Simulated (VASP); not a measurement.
# GeSe (Pnma) in VASP: settings compared, part 2 of 2

VASP 6.6.1. The steps go on from the part before.

### Step 3. Single point, PBE+D3(BJ)

Input file INCAR:

```
SYSTEM = GeSe
PREC = Accurate ; ENCUT = 500
EDIFF = 1E-6 ; ISMEAR = -1
SIGMA = 0.02 ; LREAL = .FALSE.
LASPH = .TRUE. ; NELM = 120
ALGO = Normal ; ISIF = 2
LWAVE = .FALSE. ; LCHARG = .FALSE.
GGA = PE ; IVDW = 12
NBANDS = 50 ; GGA_COMPAT = .FALSE.
```

Input file KPOINTS:

```
regular mesh
0
G
  2 6 6
  0 0 0
```

Input file POSCAR:

```
GeSe
1.0
   11.0031141424      0.0000000000      0.0000000000
    0.0000000000      3.8828187288      0.0000000000
    0.0000000000      0.0000000000      4.4165994046
Ge Se
4 4
Direct
    0.1244977380      0.7500000000      0.8882318089
    0.6244977380      0.7500000000      0.6117681911
    0.3755022620      0.2500000000      0.3882318089
    0.8755022620      0.2500000000      0.1117681911
    0.8546979249      0.7500000000      0.5007117966
    0.3546979249      0.7500000000     -0.0007117966
    0.6453020751      0.2500000000      1.0007117966
    0.1453020751      0.2500000000      0.4992882034
```

Potentials or basis: VASP PAW PBE potentials, release 64 (Ge_d, Se).

Run with:

```bash
$ cat potpaw_PBE.64/Ge_d/POTCAR potpaw_PBE.64/Se/POTCAR > POTCAR
$ mpirun -np 1 vasp_std > vasp.out
```

OUTCAR:

```text
SYSTEM = GeSe
   PREC = Accurate
   ENCUT = 500
   EDIFF = 1E-6
   ISMEAR = -1
   LREAL = .FALSE.
   LASPH = .TRUE.
   NELM = 120
   ISIF = 2
   GGA = PE
   IVDW = 12
 IVDW          = 12

 ion  position               nearest neighbor table
   1  0.124  0.750  0.888-   6 2.58   8 2.60   8 2.60
   2  0.624  0.750  0.612-   5 2.58   7 2.60   7 2.60
   3  0.376  0.250  0.388-   8 2.58   6 2.60   6 2.60
   4  0.876  0.250  0.112-   7 2.58   5 2.60   5 2.60
   5  0.855  0.750  0.501-   2 2.58   4 2.60   4 2.60
   6  0.355  0.750  0.999-   1 2.58   3 2.60   3 2.60
   7  0.645  0.250  0.001-   4 2.58   2 2.60   2 2.60
   8  0.145  0.250  0.499-   3 2.58   1 2.60   1 2.60

  LATTYP: Found a simple orthorhombic cell.
 ALAT       =     3.8828187288
 B/A-ratio  =     1.1374724686
 C/A-ratio  =     2.8337954746

  Lattice vectors:

 A1 = (   0.0000000000,   3.8828187288,   0.0000000000)
 A2 = (   0.0000000000,   0.0000000000,   4.4165994046)
 A3 = (  11.0031141424,   0.0000000000,   0.0000000000)

Analysis of symmetry for initial positions (statically):
[... 194 lines left out ...]
  band No.  band energies     occupation
      1     -20.4596      2.00000
      2     -20.4578      2.00000
      3     -20.4567      2.00000
      4     -20.4557      2.00000
      5     -20.4553      2.00000
      6     -20.4552      2.00000
[... 1261 lines left out ...]
     49       9.7258      0.00000
     50       9.7258      0.00000

 [... further k-points ...]

------------------------ aborting loop because EDIFF is reached ----------------------------------------

 Edisp (eV)   -2.86008

 E8    (eV) :    -1.2294

  FORCE on cell =-STRESS in cart. coord.  units (eV):
  Direction    XX          YY          ZZ          XY          YZ          ZX
  --------------------------------------------------------------------------------------
  -------------------------------------------------------------------------------------
  Total       0.05275     0.01058    -0.01725     0.00000    -0.00000     0.00000
  in kB       0.44794     0.08985    -0.14650     0.00000    -0.00000     0.00000
  external pressure =        0.13 kB  Pullay stress =        0.00 kB

 VOLUME and BASIS-vectors are now :
 -----------------------------------------------------------------------------
  energy-cutoff  :      500.00
  volume of cell :      188.69
      direct lattice vectors                 reciprocal lattice vectors
    11.003114142  0.000000000  0.000000000     0.090883361  0.000000000  0.000000000
     0.000000000  3.882818729  0.000000000     0.000000000  0.257544858  0.000000000
     0.000000000  0.000000000  4.416599405     0.000000000  0.000000000  0.226418543

 POSITION                                       TOTAL-FORCE (eV/Angst)
 -----------------------------------------------------------------------------------
      1.36986      2.91211      3.92296        -0.015539     -0.000000      0.012532
      6.87142      2.91211      2.70194        -0.015539     -0.000000     -0.012532
      4.13169      0.97070      1.71466         0.015539      0.000000      0.012532
      9.63325      0.97070      0.49364         0.015539     -0.000000     -0.012532
      9.40434      2.91211      2.21144         0.010635      0.000000      0.009434
      3.90278      2.91211      4.41346         0.010635      0.000000     -0.009434
      7.10033      0.97070      0.00314        -0.010635      0.000000      0.009434
      1.59878      0.97070      2.20516        -0.010635      0.000000     -0.009434
 -----------------------------------------------------------------------------------
    total drift:                               -0.000000     -0.000000     -0.000000

  FREE ENERGIE OF THE ION-ELECTRON SYSTEM (eV)
  ---------------------------------------------------
  free  energy   TOTEN  =       -36.6921081393 eV

  energy  without entropy=      -36.6921081387  energy(sigma->0) =      -36.69210814
```

OSZICAR:

```text
N       E                     dE             d eps       ncg     rms          rms(c)
DAV:   1     0.890321938785E+03    0.89032E+03   -0.35460E+04  4016   0.329E+03
DAV:   2     0.143351953292E+03   -0.74697E+03   -0.71393E+03  3200   0.911E+02
DAV:   3    -0.204087479711E+02   -0.16376E+03   -0.15551E+03  3692   0.220E+02
DAV:   4    -0.337613469906E+02   -0.13353E+02   -0.13112E+02  3826   0.690E+01
DAV:   5    -0.341962091435E+02   -0.43486E+00   -0.43248E+00  3736   0.128E+01    0.661E+00
DAV:   6    -0.338415145734E+02    0.35469E+00   -0.65301E-01  4466   0.448E+00    0.410E+00
DAV:   7    -0.338341059058E+02    0.74087E-02   -0.29538E-01  4064   0.195E+00    0.114E+00
DAV:   8    -0.338315388013E+02    0.25671E-02   -0.29866E-02  4304   0.133E+00    0.228E-01
DAV:   9    -0.338319417545E+02   -0.40295E-03   -0.44006E-03  3896   0.500E-01    0.832E-02
DAV:  10    -0.338319973814E+02   -0.55627E-04   -0.38996E-04  3640   0.101E-01    0.332E-02
DAV:  11    -0.338320300493E+02   -0.32668E-04   -0.60992E-05  3998   0.524E-02    0.134E-02
DAV:  12    -0.338320251623E+02    0.48870E-05   -0.11168E-05  3202   0.183E-02    0.346E-03
DAV:  13    -0.338320255684E+02   -0.40610E-06   -0.24868E-06  2744   0.860E-03
   1 F= -.36692108E+02 E0= -.36692108E+02  d E =-.615751E-09
```

stdout:

```text
POSCAR found type information on POSCAR GeSe
 POSCAR found :  2 types and       8 ions
 scaLAPACK will be used
 LDA part: xc-table for (Slater+PW92), standard interpolation
 POSCAR, INCAR and KPOINTS ok, starting setup
 FFT: planning ... GRIDC
 FFT: planning ... GRID_SOFT
 FFT: planning ... GRID
 WAVECAR not read
 entering main loop
```

Run time: 2.7 min. Hardware: 1 thread of Oxide Virtual Turin-like, shared host; peak memory 0.35 GiB.

Results:

- Free energy: -36.6921 eV
- Pressure: 0.0 GPa
- Largest force: 0.020 eV/Å
- Band gap on the k mesh: 0.71 eV (least direct gap 0.91 eV)
- Dispersion energy per atom: -0.358 eV

Forces on the atoms (eV/Å):
```
Ge  -0.016  0.000  0.013
Ge  -0.016  0.000 -0.013
Ge   0.016  0.000  0.013
Ge   0.016  0.000 -0.013
Se   0.011  0.000  0.009
Se   0.011  0.000 -0.009
Se  -0.011  0.000  0.009
Se  -0.011  0.000 -0.009
```

### Step 4. Single point, PBE

This run uses another cell than the first one, of 23.75 Å³/atom.

Input file INCAR:

```
ALGO = Normal ; EDIFF = 1E-6
ENCUT = 500 ; GGA = PE
GGA_COMPAT = False ; ISIF = 2
ISMEAR = -1 ; LASPH = True
LCHARG = False ; LREAL = False
LWAVE = False ; NBANDS = 50
NELM = 120 ; PREC = Accurate
SIGMA = 0.02
```

Input file KPOINTS:

```
k-points
0
Gamma
  2 6 6
```

Input file POSCAR:

```
GeSe
1.0
   11.0103044784      0.0000000000      0.0000000000
    0.0000000000      3.8043314846      0.0000000000
    0.0000000000      0.0000000000      4.5363774144
Ge Se
4 4
Direct
    0.1254375754      0.7500000000      0.8860310700
    0.6254375754      0.7500000000      0.6139689300
    0.3745624246      0.2500000000      0.3860310700
    0.8745624246      0.2500000000      0.1139689300
    0.8516134824      0.7500000000      0.4877997361
    0.3516134824      0.7500000000      0.0122002639
    0.6483865176      0.2500000000      0.9877997361
    0.1483865176      0.2500000000      0.5122002639
```

Run with:

```bash
$ cat potpaw_PBE.64/Ge_d/POTCAR potpaw_PBE.64/Se/POTCAR > POTCAR
$ mpirun -np 1 vasp_std > vasp.out
```

Run time: 4.2 min. Hardware: 1 thread of Oxide Virtual Turin-like, shared host; peak memory 0.35 GiB.

Results (log left out):

- Free energy: -33.7967 eV
- Pressure: 2.3 GPa
- Largest force: 0.286 eV/Å
- Band gap on the k mesh: 0.82 eV

Forces on the atoms (eV/Å):
```
Ge  -0.213  0.000  0.190
Ge  -0.213  0.000 -0.190
Ge   0.213  0.000  0.190
Ge   0.213  0.000 -0.190
Se   0.140  0.000  0.196
Se   0.140  0.000 -0.196
Se  -0.140  0.000  0.196
Se  -0.140  0.000 -0.196
```

Stress tensor (GPa, compression positive):
```
2.24 0.00 0.00
0.00 2.60 0.00
0.00 0.00 2.03
```

Levels at points of the mesh, in eV from the valence-band top:
```
           k point  band 38  band 39  band 40  band 41  band 42  band 43
(0.00, 0.00, 0.00)    -0.98    -0.85     0.00     0.82     2.43     2.55
(0.50, 0.00, 0.00)    -1.63    -0.40    -0.40     2.20     2.20     2.36
(0.00, 0.50, 0.00)    -1.57    -1.26    -1.26     1.09     1.09     1.32
(0.50, 0.50, 0.00)    -1.62    -1.62    -1.62     1.49     1.49     1.49
(0.00, 0.00, 0.50)    -1.00    -0.39    -0.39     1.37     1.37     2.10
(0.50, 0.00, 0.50)    -0.69    -0.46    -0.46     1.41     1.41     1.97
(0.00, 0.50, 0.50)    -1.99    -1.46    -1.46     2.90     2.90     3.11
(0.50, 0.50, 0.50)    -1.41    -1.41    -1.41     2.58     2.58     2.58
```

### Step 5. Summary

| task | level | cell | cutoff (eV) | gap on the mesh (eV) | pressure (GPa) | largest force (eV/Å) |
| --- | --- | --- | --- | --- | --- | --- |
| relaxation of cell and atoms | r2SCAN+rVV10 | relaxed from a = 11.003, b = 3.883, c = 4.417 Å, 8 atoms, atomic positions A | 550 | 1.01 | 0.0 | - |
| single point | PBE+D3(BJ) | a = 11.003, b = 3.883, c = 4.417 Å, 8 atoms, atomic positions A | 500 | 0.71 | 0.0 | 0.02 |
| single point | PBE | a = 11.010, b = 3.804, c = 4.536 Å, 8 atoms, atomic positions B | 500 | 0.82 | 2.3 | 0.29 |

Alike in all rows: potentials or basis VASP PAW PBE potentials, release 64 (Ge_d, Se); no spin polarisation; k mesh 2 × 6 × 6; smearing fermi-dirac 0.02 eV.

Caveats: the PAW data sets were made with another functional, which shifts forces and pressure a little (at least some runs).

Total energies depend on the potentials used, so only differences within one code and one set of settings carry meaning.
